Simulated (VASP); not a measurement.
# CuSi16 (a cell with a defect) in VASP: relaxation of the atoms with PBE+D3(BJ)

Aim: the relaxation of the atoms of CuSi16 (a cell with a defect) with PBE+D3(BJ).

All numbers are computed with VASP 6.6.1; they aren't measurements. Logs are shortened: lines on timing, memory, paths and dates and some standing lists are left out, and cuts for length are marked.

### 1 The cell of the first run

The cell holds a defect, 17 atoms: a = 7.679 Å, b = 7.679 Å, c = 7.679 Å, α = 60.00°, β = 60.00°, γ = 60.00°.

### 2 Relaxation of the atoms, PBE+D3(BJ)

Input file INCAR:

```
PREC     = Accurate       # precision mode
ENCUT    = 520            # plane-wave cutoff, eV
EDIFF    = 1E-6           # SCF threshold, eV
ISMEAR   = -1             # smearing method
SIGMA    = 0.02           # smearing width, eV
LREAL    = Auto         
LASPH    = True           # aspherical terms in the spheres
NELM     = 60             # most SCF steps
ALGO     = Normal         # electronic algorithm
ISIF     = 2              # what is computed and relaxed
LWAVE    = False          # write WAVECAR
LCHARG   = False          # write CHGCAR
GGA      = PE             # functional
IVDW     = 12             # dispersion correction
IBRION   = 2              # ionic algorithm
NSW      = 80             # ionic steps
EDIFFG   = -0.03          # ionic threshold
NELECT   = 74.0
```

Input file KPOINTS:

```
regular mesh
0
Gamma
  2 2 2
```

Input file POSCAR:

```
CuSi16
1.0
    0.0000000000      5.4300000000      5.4300000000
    5.4300000000      0.0000000000      5.4300000000
    5.4300000000      5.4300000000      0.0000000000
Si Cu
16 1
Direct
    0.0000000000      0.0000000000      0.0000000000
    0.1250000000      0.1250000000      0.1250000000
    0.0000000000      0.0000000000      0.5000000000
    0.1250000000      0.1250000000      0.6250000000
    0.0000000000      0.5000000000      0.0000000000
    0.1250000000      0.6250000000      0.1250000000
    0.0000000000      0.5000000000      0.5000000000
    0.1250000000      0.6250000000      0.6250000000
    0.5000000000      0.0000000000      0.0000000000
    0.6250000000      0.1250000000      0.1250000000
    0.5000000000      0.0000000000      0.5000000000
    0.6250000000      0.1250000000      0.6250000000
    0.5000000000      0.5000000000      0.0000000000
    0.6250000000      0.6250000000      0.1250000000
    0.5000000000      0.5000000000      0.5000000000
    0.6250000000      0.6250000000      0.6250000000
    0.3045034200      1.0658538300      0.8284855000
```

Potentials or basis: VASP PAW PBE potentials, release 64 (Si, Cu).

Started as:

```console
cat potpaw_PBE.64/Si/POTCAR potpaw_PBE.64/Cu/POTCAR > POTCAR
mpirun -np 1 vasp_std > vasp.out
```

OUTCAR:

```text
PREC = Accurate
   ENCUT = 520
   EDIFF = 1E-6
   ISMEAR = -1
   LREAL = Auto
   LASPH = True
   NELM = 60
   ISIF = 2
   GGA = PE
   IVDW = 12
   IBRION = 2
   NSW = 80
   EDIFFG = -0.03
   NELECT = 74.0
 IVDW          = 12

 ion  position               nearest neighbor table
   1  0.000  0.000  0.000-  17 2.21   4 2.35   6 2.35  10 2.35   2 2.35
   2  0.125  0.125  0.125-  17 2.14   3 2.35   5 2.35   9 2.35   1 2.35
   3  0.000  0.000  0.500-   2 2.35   4 2.35   8 2.35  12 2.35
   4  0.125  0.125  0.625-  17 2.32   3 2.35   7 2.35  11 2.35   1 2.35
   5  0.000  0.500  0.000-   2 2.35   6 2.35   8 2.35  14 2.35
   6  0.125  0.625  0.125-   1 2.35   5 2.35   7 2.35  13 2.35
   7  0.000  0.500  0.500-   4 2.35   6 2.35   8 2.35  16 2.35
   8  0.125  0.625  0.625-   3 2.35   5 2.35   7 2.35  15 2.35
   9  0.500  0.000  0.000-  17 2.19  10 2.35  12 2.35  14 2.35   2 2.35
  10  0.625  0.125  0.125-   1 2.35   9 2.35  11 2.35  13 2.35
  11  0.500  0.000  0.500-   4 2.35  10 2.35  12 2.35  16 2.35  17 2.37
  12  0.625  0.125  0.625-  17 2.30   9 2.35  11 2.35  15 2.35   3 2.35
  13  0.500  0.500  0.000-   6 2.35  10 2.35  14 2.35  16 2.35
  14  0.625  0.625  0.125-   5 2.35   9 2.35  13 2.35  15 2.35
  15  0.500  0.500  0.500-   8 2.35  12 2.35  14 2.35  16 2.35
  16  0.625  0.625  0.625-   7 2.35  11 2.35  13 2.35  15 2.35
  17  0.305  0.066  0.828-   2 2.14   9 2.19   1 2.21  12 2.30   4 2.32  11 2.37

  LATTYP: Found a face centered cubic cell.
 ALAT       =    10.8600000000

  Lattice vectors:

 A1 = (   0.0000000000,   5.4300000000,   5.4300000000)
 A2 = (   5.4300000000,   0.0000000000,   5.4300000000)
 A3 = (   5.4300000000,   5.4300000000,   0.0000000000)

Analysis of symmetry for initial positions (statically):
=====================================================================
 Subroutine PRICEL returns:
 Original cell was already a primitive cell.

 Routine SETGRP: Setting up the symmetry group for a
 face centered cubic supercell.

 Subroutine GETGRP returns: Found  1 space group operations
 (whereof  1 operations were pure point group operations)
 out of a pool of 48 trial point group operations.

The static configuration has the point symmetry C_1 .

Analysis of symmetry for dynamics (positions and initial velocities):
=====================================================================
 Subroutine PRICEL returns:
 Original cell was already a primitive cell.

 Routine SETGRP: Setting up the symmetry group for a
 face centered cubic supercell.

 Subroutine GETGRP returns: Found  1 space group operations
 (whereof  1 operations were pure point group operations)
 out of a pool of 48 trial point group operations.

The dynamic configuration has the point symmetry C_1 .

 Subroutine INISYM returns: Found  1 space group operations
 (whereof  1 operations are pure point group operations),
 and found     1 'primitive' translations

----------------------------------------------------------------------------------------

                                     Primitive cell

  volume of cell :     320.2060

  direct lattice vectors                    reciprocal lattice vectors
     0.000000000  5.430000000  5.430000000    -0.092081031  0.092081031  0.092081031
     5.430000000  0.000000000  5.430000000     0.092081031 -0.092081031  0.092081031
     5.430000000  5.430000000  0.000000000     0.092081031  0.092081031 -0.092081031

  length of vectors
     7.679179644  7.679179644  7.679179644     0.159489025  0.159489025  0.159489025

  position of ions in fractional coordinates (direct lattice)
     0.000000000  0.000000000  0.000000000
     0.125000000  0.125000000  0.125000000
     0.000000000  0.000000000  0.500000000
     0.125000000  0.125000000  0.625000000
     0.000000000  0.500000000  0.000000000
     0.125000000  0.625000000  0.125000000
[... 9 lines left out ...]
     0.625000000  0.625000000  0.625000000
     0.304503420  0.065853830  0.828485500

  ion indices of the primitive-cell ions
   primitive index   ion index
                 1           1
                 2           2
                 3           3
                 4           4
                 5           5
                 6           6
[... 9 lines left out ...]
                16          16
                17          17

----------------------------------------------------------------------------------------

 KPOINTS: regular mesh

Automatic generation of k-mesh.
 Grid dimensions read from file:
 generate k-points for:    2    2    2

 Generating k-lattice:

  Cartesian coordinates                     Fractional coordinates (reciprocal lattice)
    -0.046040516  0.046040516  0.046040516     0.500000000  0.000000000  0.000000000
     0.046040516 -0.046040516  0.046040516     0.000000000  0.500000000  0.000000000
     0.046040516  0.046040516 -0.046040516     0.000000000  0.000000000  0.500000000

  Length of vectors
     0.079744512  0.079744512  0.079744512

  Shift w.r.t. Gamma in fractional coordinates (k-lattice)
     0.000000000  0.000000000  0.000000000

 Subroutine IBZKPT returns following result:
 ===========================================

 Found      8 irreducible k-points:

 Following reciprocal coordinates:
            Coordinates               Weight
  0.000000  0.000000  0.000000      1.000000
  0.500000  0.000000  0.000000      1.000000
  0.000000  0.500000  0.000000      1.000000
  0.000000  0.000000  0.500000      1.000000
  0.500000  0.500000  0.500000      1.000000
  0.500000  0.500000  0.000000      1.000000
  0.000000  0.500000  0.500000      1.000000
  0.500000  0.000000  0.500000      1.000000
   k-points           NKPTS =      8   k-points in BZ     NKDIM =      8   number of bands    NBANDS=     46
   number of dos      NEDOS =    301   number of ions     NIONS =     17
   total plane-waves  NPLWV = 216000
   dimension x,y,z NGX =    60 NGY =   60 NGZ =   60
   dimension x,y,z NGXF=   120 NGYF=  120 NGZF=  120
   ions per type =              16   1
   NGX,Y,Z   is equivalent  to a cutoff of  12.99, 12.99, 12.99 a.u.
   NGXF,Y,Z  is equivalent  to a cutoff of  25.98, 25.98, 25.98 a.u.
 SYSTEM =  unknown system
   PREC   = accura    normal or accurate (medium, high low for compatibility)
   ISTART =      0    job   : 0-new  1-cont  2-samecut
   ICHARG =      2    charge: 1-file 2-atom 10-const
   ISPIN  =      1    spin polarized calculation?
   LNONCOLLINEAR =      F non collinear calculations
   LSORBIT =      F    spin-orbit coupling
   LASPH  =      T    aspherical Exc in radial PAW
   ENCUT  =  520.0 eV  38.22 Ry    6.18 a.u.  14.28 14.28 14.28*2*pi/ulx,y,z
   NELM   =     60;   NELMIN=  2; NELMDL= -5     # of ELM steps
   EDIFF  = 0.1E-05   stopping-criterion for ELM
   LREAL  =      T    real-space projection
   EDIFFG = -.3E-01   stopping-criterion for IOM
   NSW    =     80    number of steps for IOM
   IBRION =      2    ionic relax: 0-MD 1-quasi-New 2-CG
   NFREE  =      1    steps in history (QN), initial steepest desc. (CG)
   ISIF   =      2    stress and relaxation
   ISYM   =      2    0-nonsym 1-usesym 2-fastsym
   POTIM  = 0.5000    time-step for ionic-motion
   TEBEG  =    0.0;   TEEND  =   0.0 temperature during run
   PSTRESS=    0.0 pullay stress
   NELECT =      74.0000    total number of electrons
   NUPDOWN=      -1.0000    fix difference up-down
   EMIN   =  10.00;   EMAX   =-10.00  energy-range for DOS
   EFERMI =   0.00;   METHOD = LEGACY
   ISMEAR =    -1;   SIGMA  =   0.02  broadening in eV -4-tet -1-fermi 0-gaus
   EFERMI_NEDOS =   21; number of points for ismear=-14 and -15
   IALGO  =     38    algorithm
   IMIX   =      4    mixing-type and parameters
     AMIX     =   0.40;   BMIX     =  1.00
     AMIX_MAG =   1.60;   BMIX_MAG =  1.00
  volume/ion in A,a.u.               =      18.84       127.11
  Fermi-wavevector in a.u.,A,eV,Ry     =   1.004636  1.898488 13.732283  1.009294
  Thomas-Fermi vector in A             =   2.137265
   LORBIT       =      0    0 simple, 1 ext, 2 COOP (PROOUT), +10 PAW based schemes
   GGA     = PE    functional components
   LHFCALC =     F    Hartree Fock is set to
   AEXX    =    0.0000 exact exchange contribution
   IVDW    =    12    specifies the selected vdW correction
   LEPSILON=     F    determine dielectric tensor
   LRPA    =     F    only Hartree local field effects (RPA)
 conjugate gradient relaxation of ions
 non-spin polarized calculation
  energy-cutoff  :      520.00
  volume of cell :      320.21
 maximum number of plane-waves:      8646
 NGX is ok and might be reduce to    60

--------------------------------------- Ionic step        1  -------------------------------------------

 number of electron      74.0000004 magnetization

 Free energy of the ion-electron system (eV)
  ---------------------------------------------------
  ext. energy  EPLUGINS =         0.00000000
  ---------------------------------------------------
  free energy    TOTEN  =       -93.45457431 eV

  energy without entropy =      -93.44614077  energy(sigma->0) =      -93.45035754

------------------------ aborting loop because EDIFF is reached ----------------------------------------

 Edisp (eV)   -5.67997

 E8    (eV) :    -2.3571

  FORCE on cell =-STRESS in cart. coord.  units (eV):
  Direction    XX          YY          ZZ          XY          YZ          ZX
  --------------------------------------------------------------------------------------
  -------------------------------------------------------------------------------------
  Total      -2.84198    -3.25617    -3.37865     2.38587     2.23264    -2.37809
  in kB     -14.22008   -16.29254   -16.90536    11.93789    11.17117   -11.89895
  external pressure =      -15.81 kB  Pullay stress =        0.00 kB
[... 142 lines left out ...]
  FREE ENERGIE OF THE ION-ELECTRON SYSTEM (eV)
  ---------------------------------------------------
  free  energy   TOTEN  =       -99.6470586480 eV

  energy  without entropy=      -99.6423016134  energy(sigma->0) =      -99.64468013

[... ionic steps 4 to 51 ...]

--------------------------------------- Ionic step       52  -------------------------------------------

 number of electron      74.0000000 magnetization

------------------------ aborting loop because EDIFF is reached ----------------------------------------

 Edisp (eV)   -5.67144

 E8    (eV) :    -2.3524
[... 99 lines left out ...]
  energy  without entropy=      -99.8898469582  energy(sigma->0) =      -99.89101457

--------------------------------------- Ionic step       54  -------------------------------------------

 number of electron      74.0000000 magnetization

 Free energy of the ion-electron system (eV)
  ---------------------------------------------------
  ext. energy  EPLUGINS =         0.00000000
  ---------------------------------------------------
  free energy    TOTEN  =       -94.22114814 eV

  energy without entropy =      -94.21875917  energy(sigma->0) =      -94.21995366

 E-fermi :   6.4024     XC(G=0):  -9.6108

 val. band max:        6.3488196421   @ k =   0.0000   0.0000   0.0000
 cond. band min:       6.4559855913   @ k =   0.0000   0.0000   0.0000
 fundamental gap:      0.1071659492
 Fermi energy:         6.4024183591

 k-point     1 :       0.0000    0.0000    0.0000
  band No.  band energies     occupation
      1      -5.8945      2.00000
      2      -3.5287      2.00000
      3      -3.5094      2.00000
      4      -3.4903      2.00000
      5      -3.4672      2.00000
      6      -2.0037      2.00000
[... 429 lines left out ...]
  FREE ENERGIE OF THE ION-ELECTRON SYSTEM (eV)
  ---------------------------------------------------
  free  energy   TOTEN  =       -99.8925707593 eV

  energy  without entropy=      -99.8901817913  energy(sigma->0) =      -99.89137628

 reached required accuracy - stopping structural energy minimisation
```

Wall time 1.8 h (1 thread of Oxide Virtual Turin-like, shared host); peak memory 0.54 GiB.

What came out:

```yaml
Free_energy: -99.8926 eV
Energy_gained_by_relaxing: 44.6 meV/atom
Ionic_steps: 54
Largest_force_after_relaxing: 0.030 eV/Å
Dispersion_energy_per_atom: -0.334 eV
```

Forces in eV/Å, atoms in the order of the input:
```
Si  -0.007 -0.004 -0.005
Si   0.002 -0.002  0.010
Si  -0.008 -0.018  0.010
Si  -0.002 -0.009  0.004
Si   0.013 -0.012  0.007
Si  -0.003  0.003 -0.002
Si   0.010  0.010  0.010
Si   0.014 -0.009  0.024
Si   0.002  0.008 -0.001
Si  -0.007  0.007  0.001
Si  -0.004  0.007 -0.013
Si  -0.005 -0.001 -0.008
Si  -0.003  0.006 -0.012
Si  -0.007  0.004 -0.003
Si  -0.004  0.002  0.004
Si  -0.004  0.013 -0.015
Cu   0.014 -0.003 -0.011
```

Step by step:
```csv
step,energy change (eV),largest force (eV/Å),pressure (GPa)
1,0.0000,2.7463,-1.58
3,-0.5125,0.7423,-2.67
5,-0.5772,0.3914,-2.75
7,-0.6104,0.3242,-2.84
9,-0.6691,0.2846,-3.10
11,-0.6945,0.1556,-3.27
13,-0.7029,0.1300,-3.38
15,-0.7058,0.0445,-3.44
17,-0.7063,0.0365,-3.46
19,-0.7068,0.0732,-3.46
21,-0.7072,0.0744,-3.46
23,-0.7083,0.0639,-3.45
25,-0.7094,0.0715,-3.45
27,-0.7112,0.0697,-3.48
29,-0.7132,0.1487,-3.51
31,-0.7146,0.0968,-3.47
33,-0.7179,0.0823,-3.50
35,-0.7217,0.0858,-3.49
37,-0.7289,0.1320,-3.53
39,-0.7301,0.1605,-3.56
41,-0.7373,0.1477,-3.66
43,-0.7387,0.1638,-3.72
45,-0.7454,0.0880,-3.77
47,-0.7475,0.0780,-3.75
49,-0.7526,0.0731,-3.75
51,-0.7561,0.1194,-3.76
53,-0.7576,0.0430,-3.77
54,-0.7580,0.0296,-3.74
```

Final structure:
```cif
data_structure
_symmetry_space_group_name_H-M 'P 1'
_symmetry_Int_Tables_number 1
_cell_length_a 7.6792
_cell_length_b 7.6792
_cell_length_c 7.6792
_cell_angle_alpha 60.000
_cell_angle_beta 60.000
_cell_angle_gamma 60.000
_cell_volume 320.21
loop_
_atom_site_label
_atom_site_type_symbol
_atom_site_fract_x
_atom_site_fract_y
_atom_site_fract_z
_atom_site_occupancy
Si1 Si 0.99068 0.99972 0.00381 1
Si2 Si 0.12171 0.11553 0.14570 1
Si3 Si 0.01058 0.95512 0.51410 1
Si4 Si 0.11766 0.11350 0.61950 1
Si5 Si 0.99833 0.48944 0.01491 1
Si6 Si 0.12183 0.62763 0.12737 1
Si7 Si 0.99863 0.48771 0.49986 1
Si8 Si 0.13833 0.58312 0.64099 1
Si9 Si 0.50509 0.00156 0.00618 1
Si10 Si 0.61944 0.14693 0.12007 1
Si11 Si 0.50185 0.00167 0.49127 1
Si12 Si 0.64280 0.11869 0.62249 1
Si13 Si 0.49451 0.51813 0.99440 1
Si14 Si 0.62560 0.62914 0.12630 1
Si15 Si 0.51190 0.49244 0.49902 1
Si16 Si 0.62623 0.62964 0.62162 1
Cu1 Cu 0.27933 0.15588 0.78090 1
```

Levels at points of the mesh, in eV from the Fermi level:
| k point | band 35 | band 36 | band 37 | band 38 | band 39 | band 40 |
| --- | --- | --- | --- | --- | --- | --- |
| (0.00, 0.00, 0.00) | -0.63 | -0.19 | -0.05 | 0.05 | 0.38 | 0.59 |
| (0.50, 0.00, 0.00) | -0.91 | -0.85 | -0.75 | 0.55 | 1.12 | 1.24 |
| (0.00, 0.50, 0.00) | -0.89 | -0.63 | -0.53 | 0.52 | 0.99 | 1.34 |
| (0.00, 0.00, 0.50) | -0.91 | -0.85 | -0.75 | 0.54 | 1.13 | 1.24 |
| (0.50, 0.50, 0.50) | -0.90 | -0.88 | -0.79 | 0.51 | 1.14 | 1.23 |
| (0.50, 0.50, 0.00) | -1.47 | -1.43 | -1.10 | 0.66 | 0.98 | 1.93 |
| (0.00, 0.50, 0.50) | -1.47 | -1.43 | -1.10 | 0.66 | 0.98 | 1.93 |
| (0.50, 0.00, 0.50) | -1.50 | -1.42 | -1.13 | 0.67 | 0.97 | 1.94 |

Caveat: the k points lie up to 0.50 Å⁻¹ apart; the cell carries a net charge on a neutralising background, which shifts energy and pressure; the cell is charged against a uniform background, so pressure and absolute levels hang on convention.
